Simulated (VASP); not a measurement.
# BaZrO3 (Pm-3m) in VASP: a series of runs

BaZrO3 is run at these levels: PBE; tasks: single point.

Program: VASP 6.6.1. These are calculated values, not measurements. Logs are shortened: lines on timing, memory, paths and dates and some standing lists are left out, and cuts for length are marked.

## (1) The cell of the first run

Symmetry: Pm-3m, No. 221, cubic system. The conventional cell has a = 4.247 Å, b = 4.247 Å, c = 4.247 Å, α = 90.00°, β = 90.00°, γ = 90.00°. Within 4.0 Å of Ba (site symmetry m-3m) lie 12 O at 3.00 Å and 8 Zr at 3.68 Å. Within 2.8 Å of Zr (site symmetry m-3m) lie 6 O at 2.12 Å. Within 2.8 Å of O (site symmetry 4/mmm) lie 2 Zr at 2.12 Å.

## (2) Single point, PBE (strain +1.0%)

Contents of INCAR:

```
PREC = Accurate ; ENCUT = 520
EDIFF = 1E-6 ; ISMEAR = -1
SIGMA = 0.02 ; LREAL = F
LASPH = T ; NELM = 60
ALGO = Normal ; ISIF = 2
LWAVE = F ; LCHARG = T
GGA = PE ; LELF = T
LVHAR = T ; NBANDS = 28
```

Contents of KPOINTS:

```
regular mesh
0
Gamma
  6 6 6
```

Contents of POSCAR:

```
BaZrO3
1.0
    4.2474084633      0.0000000000      0.0000000000
    0.0000000000      4.2474084633      0.0000000000
    0.0000000000      0.0000000000      4.2474084633
Ba Zr O
1 1 3
Direct
    0.0000000000      0.0000000000      0.0000000000
    0.5000000000      0.5000000000      0.5000000000
    0.5000000000      0.5000000000      0.0000000000
    0.5000000000      0.0000000000      0.5000000000
    0.0000000000      0.5000000000      0.5000000000
```

Potentials or basis: VASP PAW PBE potentials, release 64 (Ba_sv, Zr_sv, O).

Started as:

```sh
$ cat potpaw_PBE.64/Ba_sv/POTCAR potpaw_PBE.64/Zr_sv/POTCAR potpaw_PBE.64/O/POTCAR > POTCAR
$ mpirun -np 1 vasp_std > vasp.out
```

OUTCAR:

```text
PREC = Accurate
   ENCUT = 520
   EDIFF = 1E-6
   ISMEAR = -1
   LREAL = F
   LASPH = T
   NELM = 60
   ISIF = 2
   GGA = PE

 ion  position               nearest neighbor table
   1  0.000  0.000  0.000-   3 3.00   4 3.00   5 3.00   4 3.00   5 3.00   3 3.00   5 3.00   5 3.00
                             3 3.00   4 3.00   4 3.00   3 3.00   2 3.68   2 3.68   2 3.68   2 3.68
   2  0.500  0.500  0.500-   3 2.12   4 2.12   5 2.12   3 2.12   4 2.12   5 2.12   1 3.68   1 3.68
                             1 3.68   1 3.68   1 3.68   1 3.68   1 3.68   1 3.68
   3  0.500  0.500  0.000-   2 2.12   2 2.12   1 3.00   1 3.00   1 3.00   1 3.00
   4  0.500  0.000  0.500-   2 2.12   2 2.12   1 3.00   1 3.00   1 3.00   1 3.00
   5  0.000  0.500  0.500-   2 2.12   2 2.12   1 3.00   1 3.00   1 3.00   1 3.00

  LATTYP: Found a simple cubic cell.
 ALAT       =     4.2474084633

  Lattice vectors:

 A1 = (   4.2474084633,   0.0000000000,   0.0000000000)
 A2 = (   0.0000000000,   4.2474084633,   0.0000000000)
 A3 = (   0.0000000000,   0.0000000000,   4.2474084633)

Analysis of symmetry for initial positions (statically):
=====================================================================
 Subroutine PRICEL returns:
 Original cell was already a primitive cell.

 Routine SETGRP: Setting up the symmetry group for a
 simple cubic supercell.

 Subroutine GETGRP returns: Found 48 space group operations
 (whereof 48 operations were pure point group operations)
 out of a pool of 48 trial point group operations.

The static configuration has the point symmetry O_h .

Analysis of symmetry for dynamics (positions and initial velocities):
=====================================================================
 Subroutine PRICEL returns:
 Original cell was already a primitive cell.

 Routine SETGRP: Setting up the symmetry group for a
 simple cubic supercell.

 Subroutine GETGRP returns: Found 48 space group operations
 (whereof 48 operations were pure point group operations)
 out of a pool of 48 trial point group operations.

The dynamic configuration has the point symmetry O_h .

 Subroutine INISYM returns: Found 48 space group operations
 (whereof 48 operations are pure point group operations),
 and found     1 'primitive' translations

----------------------------------------------------------------------------------------

                                     Primitive cell

  volume of cell :      76.6253

  direct lattice vectors                    reciprocal lattice vectors
     4.247408463  0.000000000  0.000000000     0.235437681  0.000000000  0.000000000
     0.000000000  4.247408463  0.000000000     0.000000000  0.235437681  0.000000000
     0.000000000  0.000000000  4.247408463     0.000000000  0.000000000  0.235437681

  length of vectors
     4.247408463  4.247408463  4.247408463     0.235437681  0.235437681  0.235437681

  position of ions in fractional coordinates (direct lattice)
     0.000000000  0.000000000  0.000000000
     0.500000000  0.500000000  0.500000000
     0.500000000  0.500000000  0.000000000
     0.500000000  0.000000000  0.500000000
     0.000000000  0.500000000  0.500000000

  ion indices of the primitive-cell ions
   primitive index   ion index
                 1           1
                 2           2
                 3           3
                 4           4
                 5           5

----------------------------------------------------------------------------------------

 KPOINTS: regular mesh

Automatic generation of k-mesh.
 Grid dimensions read from file:
 generate k-points for:    6    6    6

 Generating k-lattice:

  Cartesian coordinates                     Fractional coordinates (reciprocal lattice)
     0.039239614  0.000000000  0.000000000     0.166666667  0.000000000  0.000000000
     0.000000000  0.039239614  0.000000000     0.000000000  0.166666667  0.000000000
     0.000000000  0.000000000  0.039239614     0.000000000  0.000000000  0.166666667

  Length of vectors
     0.039239614  0.039239614  0.039239614

  Shift w.r.t. Gamma in fractional coordinates (k-lattice)
     0.000000000  0.000000000  0.000000000

 Subroutine IBZKPT returns following result:
 ===========================================

 Found     20 irreducible k-points:

 Following reciprocal coordinates:
            Coordinates               Weight
  0.000000  0.000000  0.000000      1.000000
  0.166667  0.000000  0.000000      6.000000
  0.333333  0.000000  0.000000      6.000000
  0.500000  0.000000  0.000000      3.000000
  0.166667  0.166667  0.000000     12.000000
  0.333333  0.166667  0.000000     24.000000
[... 12 lines left out ...]
  0.500000  0.500000  0.333333      6.000000
  0.500000  0.500000  0.500000      1.000000
   k-points           NKPTS =     20   k-points in BZ     NKDIM =     20   number of bands    NBANDS=     28
   number of dos      NEDOS =    301   number of ions     NIONS =      5
   total plane-waves  NPLWV =  32768
   dimension x,y,z NGX =    32 NGY =   32 NGZ =   32
   dimension x,y,z NGXF=    64 NGYF=   64 NGZF=   64
   ions per type =               1   1   3
   NGX,Y,Z   is equivalent  to a cutoff of  12.52, 12.52, 12.52 a.u.
   NGXF,Y,Z  is equivalent  to a cutoff of  25.05, 25.05, 25.05 a.u.
 SYSTEM =  unknown system
   PREC   = accura    normal or accurate (medium, high low for compatibility)
   ISTART =      0    job   : 0-new  1-cont  2-samecut
   ICHARG =      2    charge: 1-file 2-atom 10-const
   ISPIN  =      1    spin polarized calculation?
   LNONCOLLINEAR =      F non collinear calculations
   LSORBIT =      F    spin-orbit coupling
   LASPH  =      T    aspherical Exc in radial PAW
   ENCUT  =  520.0 eV  38.22 Ry    6.18 a.u.   7.90  7.90  7.90*2*pi/ulx,y,z
   NELM   =     60;   NELMIN=  2; NELMDL= -5     # of ELM steps
   EDIFF  = 0.1E-05   stopping-criterion for ELM
   LREAL  =      F    real-space projection
   EDIFFG = 0.1E-04   stopping-criterion for IOM
   NSW    =      0    number of steps for IOM
   IBRION =     -1    ionic relax: 0-MD 1-quasi-New 2-CG
   NFREE  =      0    steps in history (QN), initial steepest desc. (CG)
   ISIF   =      2    stress and relaxation
   ISYM   =      2    0-nonsym 1-usesym 2-fastsym
   POTIM  = 0.5000    time-step for ionic-motion
   TEBEG  =    0.0;   TEEND  =   0.0 temperature during run
   PSTRESS=    0.0 pullay stress
   NELECT =      40.0000    total number of electrons
   NUPDOWN=      -1.0000    fix difference up-down
   EMIN   =  10.00;   EMAX   =-10.00  energy-range for DOS
   EFERMI =   0.00;   METHOD = LEGACY
   ISMEAR =    -1;   SIGMA  =   0.02  broadening in eV -4-tet -1-fermi 0-gaus
   EFERMI_NEDOS =   21; number of points for ismear=-14 and -15
   IALGO  =     38    algorithm
   IMIX   =      4    mixing-type and parameters
     AMIX     =   0.40;   BMIX     =  1.00
     AMIX_MAG =   1.60;   BMIX_MAG =  1.00
  volume/ion in A,a.u.               =      15.33       103.42
  Fermi-wavevector in a.u.,A,eV,Ry     =   1.318168  2.490977 23.641036  1.737567
  Thomas-Fermi vector in A             =   2.448157
   LORBIT       =      0    0 simple, 1 ext, 2 COOP (PROOUT), +10 PAW based schemes
   GGA     = PE    functional components
   LHFCALC =     F    Hartree Fock is set to
   AEXX    =    0.0000 exact exchange contribution
   IVDW    =     0    specifies the selected vdW correction
   LEPSILON=     F    determine dielectric tensor
   LRPA    =     F    only Hartree local field effects (RPA)
 non-spin polarized calculation
  energy-cutoff  :      520.00
  volume of cell :       76.63
 maximum number of plane-waves:      2103
 NGX is ok and might be reduce to    32
   NGX = 15   NGY = 15   NGZ = 15

 number of electron      39.9999982 magnetization

 Free energy of the ion-electron system (eV)
  ---------------------------------------------------
  ext. energy  EPLUGINS =         0.00000000
  ---------------------------------------------------
  free energy    TOTEN  =       -41.72359567 eV

  energy without entropy =      -41.72359567  energy(sigma->0) =      -41.72359567

 E-fermi :   3.9381     XC(G=0): -10.5712

 val. band max:        3.5094376469   @ k =   0.5000   0.5000   0.5000
 cond. band min:       6.6090745406   @ k =   0.0000   0.0000   0.0000
 fundamental gap:      3.0996368937
 Fermi energy:         3.9380692284

 k-point     1 :       0.0000    0.0000    0.0000
  band No.  band energies     occupation
      1     -43.7587      2.00000
      2     -21.9317      2.00000
      3     -21.8678      2.00000
      4     -21.8678      2.00000
      5     -21.8678      2.00000
      6     -12.7917      2.00000
[... 20 lines left out ...]
     27      10.5419      0.00000
     28      10.5419      0.00000

 k-point     2 :       0.1667    0.0000    0.0000
  band No.  band energies     occupation
      1     -43.7580      2.00000
      2     -22.0188      2.00000
      3     -21.8664      2.00000
      4     -21.8664      2.00000
      5     -21.8207      2.00000
      6     -12.7879      2.00000
[... 20 lines left out ...]
     27      10.5421      0.00000
     28      11.3348      0.00000

 k-point     3 :       0.3333    0.0000    0.0000
  band No.  band energies     occupation
      1     -43.7567      2.00000
      2     -22.1377      2.00000
      3     -21.8636      2.00000
      4     -21.8636      2.00000
      5     -21.7783      2.00000
      6     -12.8681      2.00000
[... 20 lines left out ...]
     27      10.9314      0.00000
     28      10.9422      0.00000

 k-point     4 :       0.5000    0.0000    0.0000
  band No.  band energies     occupation
      1     -43.7561      2.00000
      2     -22.1904      2.00000
      3     -21.8622      2.00000
      4     -21.8622      2.00000
      5     -21.7622      2.00000
      6     -12.9174      2.00000
[... 454 lines left out ...]
     27      11.5333      0.00000
     28      12.1947      0.00000

 k-point    19 :       0.5000    0.5000    0.3333
  band No.  band energies     occupation
      1     -43.7515      2.00000
      2     -22.0615      2.00000
      3     -22.0615      2.00000
      4     -22.0107      2.00000
      5     -21.8332      2.00000
      6     -11.9358      2.00000
[... 20 lines left out ...]
     27      11.7846      0.00000
     28      12.5057      0.00000

 k-point    20 :       0.5000    0.5000    0.5000
  band No.  band energies     occupation
      1     -43.7508      2.00000
      2     -22.0596      2.00000
      3     -22.0596      2.00000
      4     -22.0596      2.00000
      5     -21.8257      2.00000
      6     -11.6900      2.00000
[... 20 lines left out ...]
     27      12.3929      0.00000
     28      12.3929      0.00000

------------------------ aborting loop because EDIFF is reached ----------------------------------------

  FORCE on cell =-STRESS in cart. coord.  units (eV):
  Direction    XX          YY          ZZ          XY          YZ          ZX
  --------------------------------------------------------------------------------------
  -------------------------------------------------------------------------------------
  Total       -0.5692691     -0.5692691     -0.5692691      0.0000000      0.0000000     -0.0000000
  in kB      -11.9029916    -11.9029916    -11.9029916      0.0000000      0.0000000     -0.0000000
  external PRESSURE =     -11.9029916 kB  Pullay stress =       0.0000000 kB

 VOLUME and BASIS-vectors are now :
 -----------------------------------------------------------------------------
  energy-cutoff  :      520.00
  volume of cell :       76.63
      direct lattice vectors                 reciprocal lattice vectors
     4.247408463  0.000000000  0.000000000     0.235437681  0.000000000  0.000000000
     0.000000000  4.247408463  0.000000000     0.000000000  0.235437681  0.000000000
     0.000000000  0.000000000  4.247408463     0.000000000  0.000000000  0.235437681

 POSITION                                       TOTAL-FORCE (eV/Angst)
 -----------------------------------------------------------------------------------
      0.00000      0.00000      0.00000         0.000000      0.000000      0.000000
      2.12370      2.12370      2.12370         0.000000      0.000000      0.000000
      2.12370      2.12370      0.00000         0.000000      0.000000      0.000000
      2.12370      0.00000      2.12370         0.000000      0.000000      0.000000
      0.00000      2.12370      2.12370         0.000000      0.000000      0.000000
 -----------------------------------------------------------------------------------
    total drift:                                0.000000     -0.000000     -0.000000

  FREE ENERGIE OF THE ION-ELECTRON SYSTEM (eV)
  ---------------------------------------------------
  free  energy   TOTEN  =       -41.7235956652 eV

  energy  without entropy=      -41.7235956652  energy(sigma->0) =      -41.72359567
```

Wall time 18 s (1 thread of AMD EPYC 9R45 (Zen 5), shared host); peak memory 0.17 GiB.

Results:

```
Free energy            : -41.7236 eV
Pressure               : -1.2 GPa
Band gap on the k mesh : 3.10 eV (least direct gap 3.36 eV)
```

Caveat: the cell differs from its parent crystal (strain +1.0%); spin-orbit coupling is left out, which moves the levels of the heavy elements. A k mesh can miss the band edges.

## (3) Single point, PBE (strain +2.0%)

Contents of INCAR:

```
  PREC = Accurate
  ENCUT = 520
  EDIFF = 1E-6
  ISMEAR = -1
  SIGMA = 0.02
  LREAL = False
  LASPH = True
  NELM = 60
  ALGO = Normal
  ISIF = 2
  LWAVE = False
  LCHARG = True
  GGA = PE
  LELF = True
  LVHAR = True
  NBANDS = 28
```

KPOINTS is that of step 2.

Changes to POSCAR since step 2:

```diff
@@ -2,5 +2,5 @@
 1.0
-    4.2474084633      0.0000000000      0.0000000000
-    0.0000000000      4.2474084633      0.0000000000
-    0.0000000000      0.0000000000      4.2474084633
+    4.2894620125      0.0000000000      0.0000000000
+    0.0000000000      4.2894620125      0.0000000000
+    0.0000000000      0.0000000000      4.2894620125
 Ba Zr O
```

Potentials or basis: VASP PAW PBE potentials, release 64 (Ba_sv, Zr_sv, O).

Started as:

```sh
$ cat potpaw_PBE.64/Ba_sv/POTCAR potpaw_PBE.64/Zr_sv/POTCAR potpaw_PBE.64/O/POTCAR > POTCAR
$ mpirun -np 1 vasp_std > vasp.out
```

Wall time 18 s (1 thread of AMD EPYC 9R45 (Zen 5), shared host); peak memory 0.17 GiB.

The run converged. Its results:

```
Free energy            : -41.6795 eV
Pressure               : -5.2 GPa
Band gap on the k mesh : 3.03 eV (least direct gap 3.32 eV)
```

Levels at points of the mesh, in eV from the valence-band top:
| k point | band 18 | band 19 | band 20 | band 21 | band 22 | band 23 |
| --- | --- | --- | --- | --- | --- | --- |
| (0.00, 0.00, 0.00) | -0.29 | -0.29 | -0.29 | 3.03 | 3.03 | 3.03 |
| (0.50, 0.00, 0.00) | -1.51 | -0.53 | -0.53 | 3.41 | 5.26 | 5.26 |
| (0.50, 0.50, 0.00) | -0.93 | -0.93 | -0.07 | 5.24 | 5.24 | 6.04 |
| (0.50, 0.50, 0.50) | 0.00 | 0.00 | 0.00 | 5.71 | 5.71 | 5.71 |

Caveat: the cell differs from its parent crystal (strain +2.0%); the cell stands under tension; spin-orbit coupling is left out, which moves the levels of the heavy elements. A k mesh can miss the band edges.

## (4) Single point, PBE (strain +3.0%)

Contents of INCAR:

```
ALGO = Normal
EDIFF = 1E-7
ENCUT = 520
GGA = PE
ISIF = 2
ISMEAR = -1
LASPH = T
LCHARG = F
LREAL = F
LWAVE = F
NBANDS = 28
NELM = 60
PREC = Accurate
SIGMA = 0.02
```

Contents of KPOINTS:

```
k-points
0
Gamma
  6 6 6
```

Changes to POSCAR since step 3:

```diff
@@ -2,5 +2,5 @@
 1.0
-    4.2894620125      0.0000000000      0.0000000000
-    0.0000000000      4.2894620125      0.0000000000
-    0.0000000000      0.0000000000      4.2894620125
+    4.3315155616      0.0000000000      0.0000000000
+    0.0000000000      4.3315155616      0.0000000000
+    0.0000000000      0.0000000000      4.3315155616
 Ba Zr O
```

Started as:

```sh
$ cat potpaw_PBE.64/Ba_sv/POTCAR potpaw_PBE.64/Zr_sv/POTCAR potpaw_PBE.64/O/POTCAR > POTCAR
$ mpirun -np 1 vasp_std > vasp.out
```

Run time: 20 s. Hardware: 1 thread of AMD EPYC 9R45 (Zen 5), shared host; peak memory 0.17 GiB.

Results (log left out):

```
Free energy            : -41.5801 eV
Pressure               : -8.6 GPa
Band gap on the k mesh : 2.96 eV (least direct gap 3.27 eV)
```

Levels at points of the mesh, in eV from the valence-band top:
| k point | band 16 | band 17 | band 18 | band 19 | band 20 | band 21 | band 22 | band 23 | band 24 | band 25 |
| --- | --- | --- | --- | --- | --- | --- | --- | --- | --- | --- |
| (0.00, 0.00, 0.00) | -0.85 | -0.85 | -0.31 | -0.31 | -0.31 | 2.96 | 2.96 | 2.96 | 4.51 | 4.51 |
| (0.50, 0.00, 0.00) | -1.59 | -1.59 | -1.44 | -0.56 | -0.56 | 3.31 | 5.07 | 5.07 | 6.07 | 6.20 |
| (0.50, 0.50, 0.00) | -2.11 | -0.99 | -0.92 | -0.92 | -0.07 | 5.06 | 5.06 | 5.85 | 5.89 | 7.04 |
| (0.50, 0.50, 0.50) | -2.45 | -2.45 | 0.00 | 0.00 | 0.00 | 5.60 | 5.60 | 5.60 | 6.17 | 6.17 |

Caveat: the cell differs from its parent crystal (strain +3.0%); the cell stands under tension; spin-orbit coupling is left out, which moves the levels of the heavy elements. A k mesh can miss the band edges.

(Part 1 of 2 ends here.)
